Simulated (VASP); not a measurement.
# Si4HC4 in VASP: single point with PBE

Aim: the single point of Si4HC4 with PBE.

All numbers are computed with VASP 6.6.1; they aren't measurements. Logs are shortened: lines on timing, memory, paths and dates and some standing lists are left out, and cuts for length are marked.

## Step 1: The cell of the first run

The cell holds a slab with vacuum, 9 atoms: a = 3.092 Å, b = 5.074 Å, c = 18.969 Å, α = 90.00°, β = 90.00°, γ = 90.00°.

## Step 2: Single point, PBE, collinear spin

Input file INCAR:

```
  ALGO = Normal
  AMIX = 0.1
  AMIX_MAG = 0.4
  BMIX = 1E-4
  BMIX_MAG = 1E-4
  DIPOL = 0.5 0.5 0.321
  EDIFF = 1E-6
  ENCUT = 640
  GGA = PE
  GGA_COMPAT = F
  IDIPOL = 3
  ISIF = 2
  ISMEAR = 0
  ISPIN = 2
  KPAR = 4
  LASPH = T
  LCHARG = F
  LDIPOL = T
  LORBIT = 11
  LREAL = F
  LWAVE = F
  MAGMOM = 0 0 0 0 0 0 0 0 1
  NBANDS = 30
  NELM = 300
  NELMDL = -8
  PREC = Accurate
  SIGMA = 0.05
```

Input file KPOINTS:

```
k-points
0
Gamma
  9 5 1
```

Input file POSCAR:

```
Si4HC4
1.0
    3.0920147307      0.0000000000      0.0000000000
    0.0000000000      5.0738209340      0.0000000000
    0.0000000000      0.0000000000     18.9686857191
Si C H
4 4 1
Direct
    0.0000000000      0.9954360513      0.2108738612
    0.5000000000      0.4954360513      0.2579297186
    0.5000000000      0.9936728499      0.3565277206
    0.0000000000      0.4650509319      0.3853429995
    0.0000000000      0.6195639487      0.2108738612
    0.5000000000      0.1195639487      0.2579297186
    0.5000000000      0.6250367811      0.3569005390
    0.0000000000      0.1238202602      0.3937376490
    0.5000000000      0.2904869269      0.4583058182
```

Potentials or basis: VASP PAW PBE potentials, release 64 (Si, C, H).

On the command line:

```console
cat potpaw_PBE.64/Si/POTCAR potpaw_PBE.64/C/POTCAR potpaw_PBE.64/H/POTCAR > POTCAR
mpirun -np 4 vasp_std > vasp.out
```

OUTCAR:

```text
AMIX = 0.1
   AMIX_MAG = 0.4
   EDIFF = 1E-6
   ENCUT = 640
   GGA = PE
   ISIF = 2
   ISMEAR = 0
   ISPIN = 2
   LASPH = T
   LORBIT = 11
   LREAL = F
   NELM = 300
   NELMDL = -8
   PREC = Accurate

 ion  position               nearest neighbor table
   1  0.000  0.995  0.211-   6 1.89   6 1.89   5 1.91   2 3.10   2 3.10   2 3.10   2 3.10
   2  0.500  0.495  0.258-   5 1.89   5 1.89   6 1.91   7 1.99   4 2.87   4 2.87   1 3.10   1 3.10
                             1 3.10   1 3.10   3 3.14
   3  0.500  0.994  0.357-   8 1.82   8 1.82   7 1.87   6 1.98   4 2.90   4 2.90   4 3.14   4 3.14
                             2 3.14
   4  0.000  0.465  0.385-   8 1.74   7 1.83   7 1.83   2 2.87   2 2.87   3 2.90   3 2.90   3 3.14
                             3 3.14
   5  0.000  0.620  0.211-   2 1.89   2 1.89   1 1.91
   6  0.500  0.120  0.258-   1 1.89   1 1.89   2 1.91   3 1.98
   7  0.500  0.625  0.357-   4 1.83   4 1.83   3 1.87   2 1.99
   8  0.000  0.124  0.394-   4 1.74   3 1.82   3 1.82
   9  0.500  0.290  0.458-

  LATTYP: Found a simple orthorhombic cell.
 ALAT       =     3.0920147307
 B/A-ratio  =     1.6409433253
 C/A-ratio  =     6.1347332957

  Lattice vectors:

 A1 = (   3.0920147307,   0.0000000000,   0.0000000000)
 A2 = (   0.0000000000,   5.0738209340,   0.0000000000)
 A3 = (   0.0000000000,   0.0000000000,  18.9686857191)

Analysis of symmetry for initial positions (statically):
=====================================================================
 Subroutine PRICEL returns:
 Original cell was already a primitive cell.

 Routine SETGRP: Setting up the symmetry group for a
 simple orthorhombic supercell.

 Subroutine GETGRP returns: Found  2 space group operations
 (whereof  2 operations were pure point group operations)
 out of a pool of  8 trial point group operations.

The static configuration has the point symmetry C_1h.

Analysis of symmetry for dynamics (positions and initial velocities):
=====================================================================
 Subroutine PRICEL returns:
 Original cell was already a primitive cell.

 Routine SETGRP: Setting up the symmetry group for a
 simple orthorhombic supercell.

 Subroutine GETGRP returns: Found  2 space group operations
 (whereof  2 operations were pure point group operations)
 out of a pool of  8 trial point group operations.

The dynamic configuration has the point symmetry C_1h.

Analysis of structural, dynamic, and magnetic symmetry:
=====================================================================
 Subroutine PRICEL returns:
 Original cell was already a primitive cell.

 Routine SETGRP: Setting up the symmetry group for a
 simple orthorhombic supercell.

 Subroutine GETGRP returns: Found  2 space group operations
 (whereof  2 operations were pure point group operations)
 out of a pool of  8 trial point group operations.

The overall configuration has the point symmetry C_1h.

 Subroutine INISYM returns: Found  2 space group operations
 (whereof  2 operations are pure point group operations),
 and found     1 'primitive' translations

----------------------------------------------------------------------------------------

                                     Primitive cell

  volume of cell :     297.5870

  direct lattice vectors                    reciprocal lattice vectors
     3.092014731  0.000000000  0.000000000     0.323413724  0.000000000  0.000000000
     0.000000000  5.073820934  0.000000000     0.000000000  0.197090125  0.000000000
     0.000000000  0.000000000 18.968685719     0.000000000  0.000000000  0.052718465

  length of vectors
     3.092014731  5.073820934 18.968685719     0.323413724  0.197090125  0.052718465

  position of ions in fractional coordinates (direct lattice)
     0.000000000  0.995436051  0.210873861
     0.500000000  0.495436051  0.257929719
     0.500000000  0.993672850  0.356527721
     0.000000000  0.465050932  0.385342999
     0.000000000  0.619563949  0.210873861
     0.500000000  0.119563949  0.257929719
     0.500000000  0.625036781  0.356900539
     0.000000000  0.123820260  0.393737649
     0.500000000  0.290486927  0.458305818

[... 68 lines left out ...]
   LNONCOLLINEAR =      F non collinear calculations
   LSORBIT =      F    spin-orbit coupling
   LASPH  =      T    aspherical Exc in radial PAW
   ENCUT  =  640.0 eV  47.04 Ry    6.86 a.u.   6.38 10.47 39.13*2*pi/ulx,y,z
   NELM   =    300;   NELMIN=  2; NELMDL= -8     # of ELM steps
   EDIFF  = 0.1E-05   stopping-criterion for ELM
   LREAL  =      F    real-space projection
   EDIFFG = 0.1E-04   stopping-criterion for IOM
   NSW    =      0    number of steps for IOM
   IBRION =     -1    ionic relax: 0-MD 1-quasi-New 2-CG
   NFREE  =      0    steps in history (QN), initial steepest desc. (CG)
   ISIF   =      2    stress and relaxation
   ISYM   =      2    0-nonsym 1-usesym 2-fastsym
   POTIM  = 0.5000    time-step for ionic-motion
   TEBEG  =    0.0;   TEEND  =   0.0 temperature during run
   PSTRESS=    0.0 pullay stress
   NELECT =      33.0000    total number of electrons
   NUPDOWN=      -1.0000    fix difference up-down
   EMIN   =  10.00;   EMAX   =-10.00  energy-range for DOS
   EFERMI =   0.00;   METHOD = LEGACY
   ISMEAR =     0;   SIGMA  =   0.05  broadening in eV -4-tet -1-fermi 0-gaus
   EFERMI_NEDOS =   21; number of points for ismear=-14 and -15
   IALGO  =     38    algorithm
   IMIX   =      4    mixing-type and parameters
     AMIX     =   0.10;   BMIX     =  0.00
     AMIX_MAG =   0.40;   BMIX_MAG =  0.00
  volume/ion in A,a.u.               =      33.07       223.14
  Fermi-wavevector in a.u.,A,eV,Ry     =   0.786517  1.486302  8.416688  0.618609
  Thomas-Fermi vector in A             =   1.891072
   LORBIT       =     11    0 simple, 1 ext, 2 COOP (PROOUT), +10 PAW based schemes
   GGA     = PE    functional components
   LHFCALC =     F    Hartree Fock is set to
   AEXX    =    0.0000 exact exchange contribution
   IVDW    =     0    specifies the selected vdW correction
   LEPSILON=     F    determine dielectric tensor
   LRPA    =     F    only Hartree local field effects (RPA)
 spin polarized calculation
 Gauss-broadening in eV      SIGMA  =   0.05
  energy-cutoff  :      640.00
  volume of cell :      297.59
 maximum number of plane-waves:     11015
 NGX is ok and might be reduce to    28

 dipolmoment           0.000000      0.000000     -0.004001 electrons x Angstroem

 number of electron      33.0000000 magnetization       0.3291882

 dipolmoment           0.000000      0.000000      0.002253 electrons x Angstroem

 Free energy of the ion-electron system (eV)
  ---------------------------------------------------
  ext. energy  EPLUGINS =         0.00000000
  ---------------------------------------------------
  free energy    TOTEN  =       -56.29586318 eV

  energy without entropy =      -56.29158630  energy(sigma->0) =      -56.29372474

 E-fermi :  -0.7940     XC(G=0):  -4.2099

 val. band max:       -0.8288376847   @ k =   0.0000   0.2000   0.0000
 cond. band min:      -0.7825460009   @ k =   0.2222   0.2000   0.0000
 fundamental gap:      0.0462916838
 Fermi energy:        -0.7939877192

 spin component 1

 k-point     1 :       0.0000    0.0000    0.0000
  band No.  band energies     occupation
      1     -16.8999      1.00000
      2     -14.7948      1.00000
      3     -13.4436      1.00000
      4     -11.6542      1.00000
      5     -10.2448      1.00000
      6      -9.2526      1.00000
[... 454 lines left out ...]
     27       6.1957      0.00000
     28       6.7279      0.00000
 Fermi energy:        -0.7939877192

 spin component 2

 k-point     1 :       0.0000    0.0000    0.0000
  band No.  band energies     occupation
      1     -16.8751      1.00000
      2     -14.7719      1.00000
      3     -13.4074      1.00000
      4     -11.6366      1.00000
      5     -10.2158      1.00000
      6      -9.2027      1.00000
[... 454 lines left out ...]
     27       6.2514      0.00000
     28       6.8042      0.00000
 [bands above 28 left out]

------------------------ aborting loop because EDIFF is reached ----------------------------------------

 vacuum level on the upper side and lower side of the slab       (xc-potential included)        -0.008        -0.034

  FORCE on cell =-STRESS in cart. coord.  units (eV):
  Direction    XX          YY          ZZ          XY          YZ          ZX
  --------------------------------------------------------------------------------------
  -------------------------------------------------------------------------------------
  Total        1.4784150      0.6970685     -2.9183712      0.0000000      0.9721374      0.0000000
  in kB        7.9596322      3.7529441    -15.7122069      0.0000000      5.2338863      0.0000000
  external PRESSURE =      -1.3332102 kB  Pullay stress =       0.0000000 kB

 VOLUME and BASIS-vectors are now :
 -----------------------------------------------------------------------------
  energy-cutoff  :      640.00
  volume of cell :      297.59
      direct lattice vectors                 reciprocal lattice vectors
     3.092014731  0.000000000  0.000000000     0.323413724  0.000000000  0.000000000
     0.000000000  5.073820934  0.000000000     0.000000000  0.197090125  0.000000000
     0.000000000  0.000000000 18.968685719     0.000000000  0.000000000  0.052718465

 POSITION                                       TOTAL-FORCE (eV/Angst)
 -----------------------------------------------------------------------------------
      0.00000      5.05066      4.00000         0.000000     -2.201937      1.809091
      1.54601      2.51375      4.89259         0.000000      0.802698     -2.714145
      1.54601      5.04172      6.76286         0.000000     -0.650719     -0.660672
      0.00000      2.35959      7.30945         0.000000      0.449366      1.030000
      0.00000      3.14356      4.00000         0.000000      1.208075      1.571489
      1.54601      0.60665      4.89259         0.000000      0.317644     -0.497305
      1.54601      3.17132      6.76993         0.000000      0.249485     -0.444470
      0.00000      0.62824      7.46869         0.000000     -0.327321     -0.116846
      1.54601      1.47388      8.69346         0.000000      0.152708      0.022859
 -----------------------------------------------------------------------------------
    total drift:                               -0.000000      0.008175     -0.009996

  FREE ENERGIE OF THE ION-ELECTRON SYSTEM (eV)
  ---------------------------------------------------
  free  energy   TOTEN  =       -56.2958631789 eV

  energy  without entropy=      -56.2915862993  energy(sigma->0) =      -56.29372474

 vacuum level on the upper side and lower side of the slab         4.019         3.993

 total charge

# of ion       s       p       d       tot
------------------------------------------
    1        0.751   0.865   0.000   1.616
    2        0.709   0.922   0.000   1.632
    3        0.722   0.963   0.000   1.685
    4        0.744   0.954   0.000   1.698
    5        0.853   1.534   0.000   2.387
    6        0.848   1.628   0.000   2.476
    7        0.852   1.695   0.000   2.547
    8        0.872   1.641   0.000   2.512
    9        0.424   0.006   0.000   0.430
--------------------------------------------------
tot          6.775  10.208   0.000  16.983

 magnetization (x)

# of ion       s       p       d       tot
------------------------------------------
    1        0.004   0.014   0.000   0.018
    2        0.000  -0.000   0.000   0.000
    3        0.002   0.006   0.000   0.007
    4        0.000  -0.004   0.000  -0.004
    5       -0.000  -0.002   0.000  -0.003
    6        0.003  -0.000   0.000   0.003
    7        0.002   0.003   0.000   0.004
    8        0.007   0.018   0.000   0.025
    9        0.047   0.000   0.000   0.048
--------------------------------------------------
tot          0.064   0.035   0.000   0.100
```

Run time: 31 min. Hardware: 4 MPI ranks of Intel Xeon Platinum 8259CL at 2.50GHz (Skylake/Cascade Lake), shared host; peak memory 0.81 GiB.

Results:

| Quantity | Value |
| --- | --- |
| Free energy | -56.2959 eV |
| Largest force | 2.850 eV/Å |
| Net moment | 0.33 μB per cell |
| Site moments | Si +0.02, +0.00, +0.01, -0.00; C -0.00, +0.00, +0.03 (each value once); H +0.05 μB |
| Valence electrons inside the program's atomic spheres | Si 1.62, 1.63, 1.69, 1.70; C 2.39, 2.48, 2.55, 2.51; H 0.43 |

Forces on the atoms (eV/Å):
```
Si   0.000 -2.202  1.809
Si   0.000  0.803 -2.714
Si   0.000 -0.651 -0.661
Si   0.000  0.449  1.030
C    0.000  1.208  1.571
C    0.000  0.318 -0.497
C    0.000  0.249 -0.444
C    0.000 -0.327 -0.117
H    0.000  0.153  0.023
```

Levels at points of the mesh, in eV from the Fermi level:
Spin up:
```csv
k point,band 15,band 16,band 17,band 18,band 19,band 20
"(0.00, 0.00, 0.00)",-0.96,-0.79,-0.14,1.27,1.92,2.90
```
Spin down:
| k point | band 14 | band 15 | band 16 | band 17 | band 18 | band 19 |
| --- | --- | --- | --- | --- | --- | --- |
| (0.00, 0.00, 0.00) | -2.10 | -0.90 | -0.78 | 0.08 | 1.49 | 1.97 |
